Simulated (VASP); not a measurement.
Here is a VASP 6.6.1 calculation.

File INCAR:

```
SYSTEM = Cm2Si
  PREC = Accurate
  ENCUT = 520
  EDIFF = 1E-7
  ISMEAR = 0
  SIGMA = 0.05
  LREAL = .FALSE.
  LASPH = .TRUE.
  NELM = 150
  ALGO = Normal
  ISIF = 2
  LWAVE = .FALSE.
  LCHARG = .FALSE.
  ISPIN = 2
  MAGMOM = 7 7 0
  LORBIT = 11
  LMAXMIX = 6
  GGA = PS
  NBANDS = 31
```

Contents of KPOINTS:

```
Automatic mesh
0
G
  8 8 8
  0 0 0
```

The input POSCAR:

```
Cm2Si
1.0
    0.0000000000      3.4520117092      3.4520117092
    3.4520117092      0.0000000000      3.4520117092
    3.4520117092      3.4520117092      0.0000000000
Cm Si
2 1
Direct
    0.2500000000      0.2500000000      0.2500000000
    0.7500000000      0.7500000000      0.7500000000
    0.0000000000      0.0000000000      0.0000000000
```

Potentials or basis: VASP PAW PBE potentials, release 64 (Cm, Si).

Command:

```bash
$ cat potpaw_PBE.64/Cm/POTCAR potpaw_PBE.64/Si/POTCAR > POTCAR
$ mpirun -np 1 vasp_std > vasp.out
```

Q: Predict the net moment.

A: 15.02 μB per cell.

Q: Predict the pressure.

A: -2.6 GPa.

Caveat: the magnetic or orbital state may not be the lowest; the PAW data sets were made with another functional, which shifts forces and pressure a little.

The PBEsol single point behind this (3 atoms in its input) took 2.4 min (wall time) on one MPI rank of Intel Xeon 6975P-C (Granite Rapids). The host was shared with other jobs, which can slow a run.
